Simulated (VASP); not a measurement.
# Ta (Fm-3m) in VASP: notebook, part 3 of 3

VASP 6.6.1. Earlier steps stand in the parts before.

## 6. Single point, LDA (10.67 Å³/atom)

This run uses another cell than the first one, of 10.67 Å³/atom.

The input, INCAR:

```
ALGO = Normal
EDIFF = 1E-6
ENCUT = 500
GGA = CA
GGA_COMPAT = F
ISIF = 2
ISMEAR = -1
LASPH = T
LCHARG = T
LELF = T
LREAL = F
LVHAR = T
LWAVE = F
NBANDS = 12
NELM = 120
PREC = Accurate
SIGMA = 0.1
```

The input, KPOINTS:

```
k-points
0
Gamma
  16 16 16
```

The input, POSCAR:

```
Ta
1.0
    0.0000000000      1.7470708616      1.7470708616
    1.7470708616      0.0000000000      1.7470708616
    1.7470708616      1.7470708616      0.0000000000
Ta
1
Direct
    0.0000000000      0.0000000000      0.0000000000
```

Potentials or basis: VASP PAW LDA potentials, release 64 (Ta_pv).

Launch:

```sh
> cat potpaw_LDA.64/Ta_pv/POTCAR > POTCAR
> mpirun -np 1 vasp_std > vasp.out
```

OUTCAR:

```text
EDIFF = 1E-6
   ENCUT = 500
   GGA = CA
   ISIF = 2
   ISMEAR = -1
   LASPH = T
   LREAL = F
   NELM = 120
   PREC = Accurate

 ion  position               nearest neighbor table
   1  0.000  0.000  0.000-

  LATTYP: Found a face centered cubic cell.
 ALAT       =     3.4941417232

  Lattice vectors:

 A1 = (   0.0000000000,   1.7470708616,   1.7470708616)
 A2 = (   1.7470708616,   0.0000000000,   1.7470708616)
 A3 = (   1.7470708616,   1.7470708616,   0.0000000000)

Analysis of symmetry for initial positions (statically):
=====================================================================
 Subroutine PRICEL returns:
 Original cell was already a primitive cell.

 Routine SETGRP: Setting up the symmetry group for a
 face centered cubic supercell.

 Subroutine GETGRP returns: Found 48 space group operations
 (whereof 48 operations were pure point group operations)
 out of a pool of 48 trial point group operations.

The static configuration has the point symmetry O_h .

Analysis of symmetry for dynamics (positions and initial velocities):
=====================================================================
 Subroutine PRICEL returns:
 Original cell was already a primitive cell.

 Routine SETGRP: Setting up the symmetry group for a
 face centered cubic supercell.

 Subroutine GETGRP returns: Found 48 space group operations
 (whereof 48 operations were pure point group operations)
 out of a pool of 48 trial point group operations.

The dynamic configuration has the point symmetry O_h .

 Subroutine INISYM returns: Found 48 space group operations
 (whereof 48 operations are pure point group operations),
 and found     1 'primitive' translations

----------------------------------------------------------------------------------------

                                     Primitive cell

  volume of cell :      10.6650

  direct lattice vectors                    reciprocal lattice vectors
     0.000000000  1.747070862  1.747070862    -0.286193314  0.286193314  0.286193314
[... 111 lines left out ...]
   AEXX    =    0.0000 exact exchange contribution
   IVDW    =     0    specifies the selected vdW correction
   LEPSILON=     F    determine dielectric tensor
   LRPA    =     F    only Hartree local field effects (RPA)
 non-spin polarized calculation
  energy-cutoff  :      500.00
  volume of cell :       10.67
 maximum number of plane-waves:       290
 NGX is ok and might be reduce to    18

 number of electron      11.0000001 magnetization

 Free energy of the ion-electron system (eV)
  ---------------------------------------------------
  ext. energy  EPLUGINS =         0.00000000
  ---------------------------------------------------
  free energy    TOTEN  =        -8.45593819 eV

  energy without entropy =       -8.43072685  energy(sigma->0) =       -8.44333252

 E-fermi :  11.4608     XC(G=0): -15.6901

 val. band max:       11.4525238670   @ k =   0.1250   0.0625   0.0000
 cond. band min:      11.4942068772   @ k =   0.1250   0.0625   0.0000
 fundamental gap:      0.0416830102
 Fermi energy:        11.4607656650

 k-point     1 :       0.0000    0.0000    0.0000
  band No.  band energies     occupation
      1     -20.0294      2.00000
      2     -20.0294      2.00000
      3     -20.0294      2.00000
      4       1.7715      2.00000
      5      10.8067      1.99712
      6      10.8067      1.99712
      7      10.8067      1.99712
      8      16.9728      0.00000
      9      16.9728      0.00000
     10      25.3792      0.00000
     11      25.7505      0.00000
     12      33.4913      0.00000
[... 331 lines left out ...]
 k-point    24 :      -0.0625    0.0625    0.0000
  band No.  band energies     occupation
      1     -20.6632      2.00000
      2     -20.2004      2.00000
      3     -20.0591      2.00000
      4       2.6728      2.00000
      5      10.1346      2.00000
      6      11.1495      1.91483
      7      11.3299      1.57466
      8      16.0589      0.00000
      9      16.8900      0.00000
     10      25.7498      0.00000
     11      27.0046      0.00000
     12      31.3935      0.00000

 [... further k-points ...]

------------------------ aborting loop because EDIFF is reached ----------------------------------------

  FORCE on cell =-STRESS in cart. coord.  units (eV):
  Direction    XX          YY          ZZ          XY          YZ          ZX
  --------------------------------------------------------------------------------------
  -------------------------------------------------------------------------------------
  Total       18.3336620     18.3336620     18.3336620      0.0000000      0.0000000      0.0000000
  in kB     2754.2175766   2754.2175766   2754.2175766      0.0000000      0.0000000      0.0000000
  external PRESSURE =    2754.2175766 kB  Pullay stress =       0.0000000 kB

 VOLUME and BASIS-vectors are now :
 -----------------------------------------------------------------------------
  energy-cutoff  :      500.00
  volume of cell :       10.67
      direct lattice vectors                 reciprocal lattice vectors
     0.000000000  1.747070862  1.747070862    -0.286193314  0.286193314  0.286193314
     1.747070862  0.000000000  1.747070862     0.286193314 -0.286193314  0.286193314
     1.747070862  1.747070862  0.000000000     0.286193314  0.286193314 -0.286193314

 POSITION                                       TOTAL-FORCE (eV/Angst)
 -----------------------------------------------------------------------------------
      0.00000      0.00000      0.00000         0.000000      0.000000      0.000000
 -----------------------------------------------------------------------------------
    total drift:                                0.000000     -0.000000     -0.000000

  FREE ENERGIE OF THE ION-ELECTRON SYSTEM (eV)
  ---------------------------------------------------
  free  energy   TOTEN  =        -8.4559381873 eV

  energy  without entropy=       -8.4307268489  energy(sigma->0) =       -8.44333252
```

OSZICAR:

```text
N       E                     dE             d eps       ncg     rms          rms(c)
DAV:   1     0.622340605124E+02    0.62234E+02   -0.60589E+03  3528   0.939E+02
DAV:   2    -0.804792305866E+01   -0.70282E+02   -0.67954E+02  3888   0.259E+02
DAV:   3    -0.883735533764E+01   -0.78943E+00   -0.78387E+00  3956   0.254E+01
DAV:   4    -0.883825060932E+01   -0.89527E-03   -0.89522E-03  3728   0.938E-01
DAV:   5    -0.883825168172E+01   -0.10724E-05   -0.10735E-05  3908   0.304E-02    0.321E+01
DAV:   6    -0.857910719890E+01    0.25914E+00   -0.65445E-02  3508   0.288E+00    0.181E+01
DAV:   7    -0.845666912135E+01    0.12244E+00   -0.87286E-02  3532   0.320E+00    0.383E-01
DAV:   8    -0.845592324044E+01    0.74588E-03   -0.18602E-03  3676   0.535E-01    0.655E-02
DAV:   9    -0.845593712246E+01   -0.13882E-04   -0.17974E-05  3840   0.470E-02    0.305E-02
DAV:  10    -0.845593818458E+01   -0.10621E-05   -0.12878E-06  2408   0.144E-02    0.142E-03
DAV:  11    -0.845593818732E+01   -0.27435E-08   -0.27698E-08  1804   0.194E-03
   1 F= -.84559382E+01 E0= -.84433325E+01  d E =-.252113E-01
```

stdout:

```text
POSCAR found type information on POSCAR Ta
 POSCAR found :  1 types and       1 ions
 scaLAPACK will be used
 LDA part: xc-table for (Slater(with rela. corr.)+CA(PZ))
 , standard interpolation
 POSCAR, INCAR and KPOINTS ok, starting setup
 FFT: planning ... GRIDC
 FFT: planning ... GRID_SOFT
 FFT: planning ... GRID
 WAVECAR not read
 entering main loop
```

Wall time 8.1 s (1 thread of Intel Xeon 8481C, shared host); peak memory 0.13 GiB.

What came out:

| Property | Result |
| --- | --- |
| Free energy | -8.4559 eV |
| Pressure | 275.4 GPa |
| Band gap on the k mesh | zero (an odd number of electrons rules out a gap without spin polarisation) |

Levels at points of the mesh, in eV from the Fermi level:
```csv
k point,band 2,band 3,band 4,band 5,band 6,band 7,band 8,band 9
"(0.00, 0.00, 0.00)",-31.49,-31.49,-9.69,-0.65,-0.65,-0.65,5.51,5.51
"(0.50, 0.00, 0.00)",-32.17,-32.17,-7.75,-1.25,-1.25,4.83,10.57,10.57
"(0.50, 0.50, 0.00)",-33.44,-33.44,-9.12,-7.79,9.25,10.66,12.23,12.23
```

Caveat: the cell stands under pressure; spin-orbit coupling is left out, which moves the levels of the heavy elements.

## 7. The runs side by side

```tsv
cell	gap on the mesh (eV)	pressure (GPa)
a = 2.929 Å, angles 60.0°, 1 atom	none	0.7
a = 2.325 Å, angles 60.0°, 1 atom	none	528.8
a = 2.471 Å, angles 60.0°, 1 atom	none	275.4
a = 2.719 Å, angles 60.0°, 1 atom	none	72.1
```

Alike in all rows: task single point; level LDA; potentials or basis VASP PAW LDA potentials, release 64 (Ta_pv); no spin polarisation; k mesh 16 × 16 × 16; cutoff (eV) 500; smearing fermi-dirac 0.1 eV.

Caveats: spin-orbit coupling is left out, which moves the levels of the heavy elements; the cell stands under pressure (at least some runs).

Absolute energies hang on the potentials; compare differences alone.

The gap in the log of VASP goes by the Fermi energy; the results here count the filled bands.